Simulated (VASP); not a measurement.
Cs, 4 atoms in the cell. It takes space group P6_3/mmc (No. 194, hexagonal). The conventional cell has a = 5.138 Å, b = 5.138 Å, c = 16.837 Å, α = 90.00°, β = 90.00°, γ = 120.00°. This isn't the form of Cs at room conditions, which is bcc.

* Program: VASP 6.6.1
* Task: single point
* Functional: LDA
* Potentials or basis: VASP PAW LDA potentials, release 64 (Cs_sv)
* Cutoff: 520 eV
* k mesh: 9 × 9 × 3
* Occupations: fermi-dirac, width 0.1 eV
* Spin: no spin polarisation
* Dipole correction: no
* Further INCAR settings: ALGO = Normal; EDIFF = 1e-06; NBANDS = 26

Potentials or basis: VASP PAW LDA potentials, release 64 (Cs_sv).

The run is started by

```sh
$ cat potpaw_LDA.64/Cs_sv/POTCAR > POTCAR
$ mpirun -np 1 vasp_std > vasp.out
```

Hardware: 1 thread of Intel(R) Xeon(R) 6975P-C (Granite Rapids), on a shared host.

Task: Estimate the wall time of this run.

Result: Wall time 120 s on 1 thread of Intel(R) Xeon(R) 6975P-C (Granite Rapids), on a shared host, peak memory 0.43 GiB. Counts: scf iterations 10, k points 24.
